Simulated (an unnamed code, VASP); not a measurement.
**One calculation of Tm, two programs**

```
CELL_PARAMETERS angstrom
3.53750 0.00000 0.00000
-1.76875 3.06356 0.00000
0.00000 0.00000 5.55460
ATOMIC_POSITIONS crystal
Tm 0.66667 0.33333 0.75000
Tm 0.33333 0.66667 0.25000
```

Alike in both runs: task single point; functional PBEsol; k mesh 7 × 7 × 4; occupations fermi-dirac, width 0.05 eV; no spin polarisation.

|  | VASP | unnamed code |
| --- | --- | --- |
| version | VASP 6.6.1 | unnamed code |
| potentials or method | VASP PAW PBE potentials, release 64 (Tm), cutoff 690 eV | all-electron LAPW, scalar-relativistic |

VASP gave:

- gap on the k mesh at the Fermi level (eV): none
- pressure (GPa): 0.7
- traceless stress, the component that is largest in VASP (GPa): 1.80

What did the unnamed code give for the same quantities?

gap on the k mesh at the Fermi level (eV): none; pressure (GPa): 0.9; traceless stress, the component that is largest in VASP (GPa): 1.81.

VASP's potentials were made for PBE, not for PBEsol. A gap of «none» marks a metal or a gap that the smearing closes. The unnamed code ran all-electron here, and VASP with PAW potentials.

Spin-orbit coupling is off throughout. Noted on the unnamed code's run: the k mesh is thin for a metal, which can move the energy by tens of meV per atom; the open f shell may have settled in a state that isn't the lowest.

How long it took:

|  | VASP | unnamed code |
| --- | --- | --- |
| wall time | not given | 5.4 s |
| run on | 4 cores (one MPI rank each) | 2 threads |
| processor | AMD EPYC 9R45 (Zen 5) | Arm Neoverse V2 |
| launch command | `mpirun -np 4 vasp_std > vasp.out` | `dft run input.yaml --threads 2 --pin off --max-ram 6144MiB --backend cpu --events-out ev --progress --plain --runs-dir out` |

Each time is that of a single run on a host shared with other jobs, which can slow it. A run may also have computed things that aren't shown. The unnamed code was a development build.
